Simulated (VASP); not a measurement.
Here is a VASP 6.6.1 calculation.

Contents of INCAR:

```
SYSTEM = Al2Pt
PREC = Accurate ; ENCUT = 500
EDIFF = 1E-6 ; ISMEAR = 0
SIGMA = 0.1 ; LREAL = .FALSE.
LASPH = .TRUE. ; NELM = 120
ALGO = Normal ; ISIF = 2
LWAVE = .FALSE. ; LCHARG = .TRUE.
GGA = PE ; IVDW = 12
LELF = .TRUE. ; LVHAR = .TRUE.
NBANDS = 15 ; GGA_COMPAT = .FALSE.
```

File KPOINTS:

```
Automatic mesh
0
G
  6 6 6
  0 0 0
```

The input POSCAR:

```
Al2Pt
1.0
    0.0000000000      2.9550000000      2.9550000000
    2.9550000000      0.0000000000      2.9550000000
    2.9550000000      2.9550000000      0.0000000000
Al Pt
2 1
Direct
    0.2500000000      0.2500000000      0.2500000000
    0.7500000000      0.7500000000      0.7500000000
    0.0000000000      0.0000000000      0.0000000000
```

Potentials or basis: VASP PAW PBE potentials, release 64 (Al, Pt).

Launch:

```sh
$ cat potpaw_PBE.64/Al/POTCAR potpaw_PBE.64/Pt/POTCAR > POTCAR
$ mpirun -np 1 vasp_std > vasp.out
```

Predict the dispersion energy per atom.

-0.428 eV.

Estimate the pressure.

-2.0 GPa.

Cost: the PBE+D3(BJ) single point behind this (3 atoms in its input) took 12 s of wall time on one MPI rank of Intel Xeon (Emerald Rapids). The host was shared with other jobs, which can slow a run.
